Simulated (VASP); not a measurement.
**VN2: single point with PBE**

Crystal: VN2.

```
CELL_PARAMETERS angstrom
-2.15130 2.15130 2.49459
2.15130 -2.15130 2.49459
2.15130 2.15130 -2.49459
ATOMIC_POSITIONS crystal
V 0.25000 0.25000 0.00000
V 0.75000 0.75000 0.00000
N 0.11357 0.61357 0.72715
N 0.61357 0.88643 0.50000
N 0.88643 0.38643 0.27285
N 0.38643 0.11357 0.50000
```

```
Program                : VASP 6.6.1
Task                   : single point
Functional             : PBE
Potentials or basis    : VASP PAW PBE potentials, release 64 (V_sv, N)
Cutoff                 : 520 eV
k mesh                 : 12 × 12 × 12
Occupations            : fermi-dirac, width 0.15 eV
Spin                   : no spin polarisation
Dipole correction      : no
Further INCAR settings : ALGO = Normal; EDIFF = 1e-06; NBANDS = 32
```

```yaml
Pressure: 0.6 GPa
Largest_force: 0.047 eV/Å
Band_gap_on_the_k_mesh: zero (bands 23 and 24 overlap by 0.35 eV)
```

Forces in eV/Å, atoms in the order of the input:
```
V    0.000  0.000  0.000
V    0.000  0.000  0.000
N    0.034  0.034  0.000
N   -0.034  0.034  0.000
N   -0.034 -0.034  0.000
N    0.034 -0.034  0.000
```

Stress tensor (GPa, compression positive):
```
0.71 0.00 0.00
0.00 0.71 0.00
0.00 0.00 0.49
```

Levels at points of the mesh, in eV from the Fermi level:
| k point | band 19 | band 20 | band 21 | band 22 | band 23 | band 24 | band 25 | band 26 | band 27 | band 28 |
| --- | --- | --- | --- | --- | --- | --- | --- | --- | --- | --- |
| (0.00, 0.00, 0.00) | -3.18 | -2.84 | -2.52 | -2.46 | -2.46 | 0.86 | 1.01 | 1.01 | 1.35 | 1.98 |
| (0.50, 0.00, 0.00) | -3.26 | -3.26 | -3.03 | -3.03 | 0.23 | 0.23 | 0.82 | 0.82 | 1.10 | 1.10 |
| (0.50, 0.50, 0.00) | -4.75 | -4.61 | -2.66 | -2.52 | -1.22 | 0.11 | 0.88 | 1.19 | 1.90 | 2.23 |
| (0.50, 0.50, 0.50) | -4.61 | -2.00 | -2.00 | -0.13 | -0.12 | -0.07 | 0.02 | 0.12 | 1.94 | 1.94 |

It took 2.8 min on 1 thread of Intel(R) Xeon(R) 6975P-C (Granite Rapids) (shared host), peak memory 0.3 GiB.

Caveat: the run has no spin polarisation. With open d or f shells a metallic result of PBE can be an artefact of self-interaction; +U or a hybrid may open a gap.
